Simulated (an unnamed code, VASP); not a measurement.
# InP: VASP beside the unnamed code

```
CELL_PARAMETERS angstrom
0.01470 2.94659 2.94659
2.94659 0.01470 2.94659
2.94659 2.94659 0.01470
ATOMIC_POSITIONS crystal
In 0.99957 0.99957 0.99957
P 0.75043 0.75043 0.75043
```

Change from the starting cell: equal xy, yz and zx engineering shears of +0.5 %, PAW files.

Alike in both runs: functional PBEsol; k mesh 6 × 6 × 6; no spin polarisation.

The unnamed code relaxed the structure, and its values are those at the end. VASP's run is a single point on that final structure, the one shown.

```csv
,VASP,unnamed code
version,VASP 6.6.1,unnamed code
potentials or method,"VASP PAW PBE potentials, release 64 (In_d, P)","PAW with the unnamed code's default frozen-core files, scalar-relativistic"
plane-wave cutoff (eV),500,420
occupations,"gaussian, width 0.01 eV",fixed
valence electrons in the cell,18,18
```

|  | VASP | unnamed code | unnamed code less VASP |
| --- | --- | --- | --- |
| gap on the k mesh at the Fermi level (eV) | 0.55 | 0.55 | +0.002 |
| pressure (GPa) | 0.0 | 0.0 | +0.01 |

VASP's potentials were made for PBE, not for PBEsol.

How long it took:

- unnamed code: 4.3 s of wall time on 1 thread of an AMD EPYC 7R43 (Zen 3), started by `dft run input.yaml --threads 1 --pin off --max-ram 3072MiB --backend cpu --events-out ev --progress --plain --runs-dir out`.

Each run was timed once on a shared host, so it is rough. The unnamed code's time covers its whole relaxation, of 2 steps. The unnamed code was a development build. These times show the scale of the cost.
